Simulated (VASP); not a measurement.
Write the native input for VASP 6.6.1 that does the following.

* Task: single point
* Functional: PBEsol
* Potentials or basis: VASP PAW PBE potentials, release 64 (Lu)
* Cutoff: 520 eV
* k mesh: 14 × 14 × 7
* Occupations: fermi-dirac, width 0.1 eV
* Spin: no spin polarisation
* Dipole correction: no
* Further INCAR settings: ALGO = Normal; EDIFF = 1e-06; NBANDS = 32

The structure of Lu lies in POSCAR:

```
Lu
1.0
   -2.3183683256      1.8986480466      1.6957167554
    1.8986480466     -2.3183683256      1.6957167554
    4.1569509236      4.1569509236     -2.4644352152
Lu
2
Direct
    0.9583721759      0.0416278241      0.0000000000
    0.7916278241      0.2083721759      0.5000000000
```

One way to write it, as run:

INCAR

```
  PREC = Accurate
  ENCUT = 520
  EDIFF = 1E-6
  ISMEAR = -1
  SIGMA = 0.1
  LREAL = F
  LASPH = T
  NELM = 100
  ALGO = Normal
  ISIF = 2
  LWAVE = F
  LCHARG = T
  GGA = PS
  LELF = T
  LVHAR = T
  NBANDS = 32
```

KPOINTS

```
regular mesh
0
Gamma
  14 14 7
```

Potentials or basis: VASP PAW PBE potentials, release 64 (Lu).

The run is started by

```bash
$ cat potpaw_PBE.64/Lu/POTCAR > POTCAR
$ mpirun -np 1 vasp_std > vasp.out
```

Results of the run:

The pressure is 0.1 GPa and the band gap on the k mesh is zero (bands 25 and 26 overlap by 1.80 eV).

Caveat: the PAW data sets were made with another functional, which shifts forces and pressure a little; spin-orbit coupling is left out, which moves the levels of the heavy elements.

Run time: 22 min on 1 thread of Intel Xeon 8259CL, with other jobs on the host, peak memory 0.62 GiB.
